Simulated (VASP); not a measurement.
Here is a VASP 6.6.1 calculation.

Contents of INCAR:

```
PREC = Accurate
ENCUT = 600
EDIFF = 1E-6
ISMEAR = -1
SIGMA = 0.05
LREAL = False
LASPH = True
NELM = 60
ALGO = Normal
ISIF = 3
LWAVE = False
LCHARG = False
GGA = PS
IBRION = 2
NSW = 100
EDIFFG = -0.01
```

File KPOINTS:

```
regular mesh
0
Gamma
  4 4 2
```

POSCAR

```
NaScSe2
1.0
    4.0101694611      0.0416226548     -0.0241135019
    0.0416226548      3.9866844932      0.0408984888
   -0.0705469882      0.1196535126     11.3993193145
Na Se Sc
2 4 2
Direct
    0.4942709751     -0.0003900743      0.8878500364
    0.0022796992      0.5016703636      0.1139723423
    0.5109198925     -0.0006745188      0.1491456904
   -0.0039717825      0.4896105346      0.3926027294
    0.4949984924     -0.0099005558      0.6071387754
    0.0006541253      0.4932465435      0.8505246123
    0.5095861570     -0.0006761704      0.3609646426
    0.0087547344      0.5010457847      0.6401348405
```

Potentials or basis: VASP PAW PBE potentials, release 64 (Na_pv, Se, Sc_sv).

The run is started by

```bash
$ cat potpaw_PBE.64/Na_pv/POTCAR potpaw_PBE.64/Se/POTCAR potpaw_PBE.64/Sc_sv/POTCAR > POTCAR
$ mpirun -np 1 vasp_std > vasp.out
```

What does it give for the relaxed volume?

22.50 Å³/atom.

Predict the band gap on the k mesh.

zero (bands 30 and 31 overlap by 0.02 eV).

Predict the relaxed cell.

a = 3.949 Å, b = 3.948 Å, c = 11.545 Å, α = 89.98°, β = 89.94°, γ = 90.00°.

Forces on the atoms (eV/Å):
```
Na   0.003  0.002  0.004
Na  -0.001 -0.005 -0.005
Se  -0.006 -0.002 -0.007
Se   0.004 -0.002 -0.001
Se  -0.002  0.007  0.001
Se   0.005 -0.001  0.008
Sc  -0.004  0.003  0.000
Sc   0.000 -0.002  0.000
```

Caveat: the k points lie up to 0.40 Å⁻¹ apart in the final cell; semilocal functionals underestimate gaps, and a narrow one can read as zero; the PAW data sets were made with another functional, which shifts forces and pressure a little.

Timing: the PBEsol cell relaxation behind this (8 atoms in its input) took 27 min of wall time on one MPI rank of AMD EPYC 7R43 (Zen 3). The host was shared with other jobs.
